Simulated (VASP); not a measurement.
# Al4FeCo3: single point with PBE

Crystal: Al4FeCo3.

```
Al Fe Co
1.0
     5.70847    0.00000    0.00000
     0.00000    5.70847    0.00000
     0.00000    0.00000    2.85748
Al Fe Co
4 1 3
Direct
  0.74750 0.74750 0.00000
  0.74750 0.25250 0.00000
  0.25250 0.74750 0.00000
  0.25250 0.25250 0.00000
  0.50000 0.50000 0.50000
  0.50000 0.00000 0.50000
  0.00000 0.50000 0.50000
  0.00000 0.00000 0.50000
```

| Quantity | Value |
| --- | --- |
| Program | VASP 6.6.1 |
| Task | single point |
| Functional | PBE |
| Potentials or basis | VASP PAW PBE potentials, release 64 (Al, Fe, Co) |
| Cutoff | 520 eV |
| k mesh | 8 × 8 × 14 |
| Occupations | gaussian, width 0.1 eV |
| Spin | no spin polarisation |

```json
{
 "Pressure": "-0.1 GPa",
 "Largest force": "0.003 eV/Å",
 "Band gap on the k mesh": "zero (an odd number of electrons rules out a gap without spin polarisation)"
}
```

Forces on the atoms (eV/Å):
```
Al   0.002  0.002  0.000
Al   0.002 -0.002  0.000
Al  -0.002  0.002  0.000
Al  -0.002 -0.002  0.000
Fe   0.000  0.000  0.000
Co   0.000  0.000  0.000
Co   0.000  0.000  0.000
Co   0.000  0.000  0.000
```

Levels at points of the mesh, in eV from the Fermi level:
```
           k point  band 22  band 23  band 24  band 25  band 26  band 27
(0.00, 0.00, 0.00)    -0.31     0.01     0.01     0.13     0.59     0.89
(0.50, 0.00, 0.00)    -0.52    -0.25     0.00     0.38     0.83     1.85
(0.50, 0.50, 0.00)    -0.88    -0.26    -0.26     1.96     2.04     2.04
(0.00, 0.00, 0.50)     0.03     0.03     0.29     0.39     0.98     2.78
(0.50, 0.00, 0.50)     0.28     0.37     0.54     0.54     0.68     0.72
(0.50, 0.50, 0.50)    -0.28    -0.11    -0.11     0.52     0.52     0.58
```

It took 15 min on 1 thread of AMD EPYC 7R13, with other jobs on the host, peak memory 0.43 GiB.

Caveat: the run has no spin polarisation. Spin polarisation is off, so any magnetic state and its effect on volume and gap are missing.
